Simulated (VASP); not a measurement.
**B6C: relaxation of cell and atoms with PBE**

The system is B6C.

```
B C
1.0
     3.66402    0.00000    0.00000
    -1.83201    3.17314    0.00000
     0.00000    0.00000    5.89081
B C
6 1
Direct
  0.50000 0.00000 0.50000
  0.00000 0.50000 0.50000
  0.50000 0.50000 0.50000
  0.50000 0.00000 0.00000
  0.00000 0.50000 0.00000
  0.50000 0.50000 0.00000
  0.00000 0.00000 0.50000
```

The cell was generated, and may not be a known phase.

| Quantity | Value |
| --- | --- |
| Program | VASP 6.6.1 |
| Task | relaxation of cell and atoms |
| Functional | PBE |
| Potentials or basis | VASP PAW PBE potentials, release 64 (B, C) |
| Cutoff | 600 eV |
| k mesh | 5 × 5 × 3 |
| Occupations | gaussian, width 0.2 eV |
| Spin | no spin polarisation |
| Dipole correction | no |
| Further INCAR settings | ALGO = Normal; EDIFF = 1e-07; IBRION = 2; EDIFFG = -0.08; NSW = 36; ISIF = 3 |

The relaxed volume is 10.21 Å³/atom and the relaxed cell is a = 3.398 Å, b = 3.398 Å, c = 7.145 Å, α = 90.00°, β = 90.00°, γ = 120.00°. The space group after relaxing (to 0.1 Å) is P6/mmm (No. 191) and the energy gained by relaxing is 219.1 meV/atom. The ionic steps are 11. The pressure after relaxing is 0.6 GPa and the band gap on the k mesh is zero (bands 11 and 12 overlap by 0.20 eV).

Stress tensor (GPa, compression positive):
```
0.47 0.00 0.00
0.00 0.47 0.00
0.00 0.00 0.90
```

Step by step:
```
step  energy change (eV)  largest force (eV/Å)  pressure (GPa)  volume (Å³)
   1              0.0000                0.0000          -28.04        68.49
   2             -0.1701                0.0000           43.01        52.60
   3             -1.3125                0.0000            0.13        59.64
   4             -1.3134                0.0000            1.00        59.45
   5             -1.3129                0.0000            1.83        59.27
   6             -1.3248                0.0000            1.89        59.71
   7             -1.3706                0.0000            2.02        61.02
   8             -1.4565                0.0000            2.52        63.61
   9             -1.5019                0.0000            4.47        68.69
  10             -1.5133                0.0000            3.46        69.37
  11             -1.5336                0.0000            0.61        71.47
```

Final structure:
```xyz
7
Lattice="3.3985 0.0000 0.0000 -1.6992 2.9431 0.0000 0.0000 0.0000 7.1450" Properties=species:S:1:pos:R:3 pbc="T T T"
B     1.6992    0.0000    3.5725
B    -0.8496    1.4716    3.5725
B     0.8496    1.4716    3.5725
B     1.6992    0.0000    0.0000
B    -0.8496    1.4716    0.0000
B     0.8496    1.4716    0.0000
C     0.0000    0.0000    3.5725
```

Levels at points of the mesh, in eV from the Fermi level:
```
           k point  band 9  band 10  band 11  band 12  band 13  band 14
(0.00, 0.00, 0.00)   -2.61    -0.66    -0.66     1.88     1.88     3.72
```

Wall time 2.5 min on 1 thread of Intel(R) Xeon(R) Processor (Emerald Rapids), on a shared host, peak memory 0.19 GiB.

Caveat: the k points lie up to 0.43 Å⁻¹ apart in the final cell; a cell axis changed by over 15 % at a fixed basis, so the end point is rough; this functional lacks dispersion, which binds layers or chains, so the pressure and a relaxed spacing across them are unreliable.
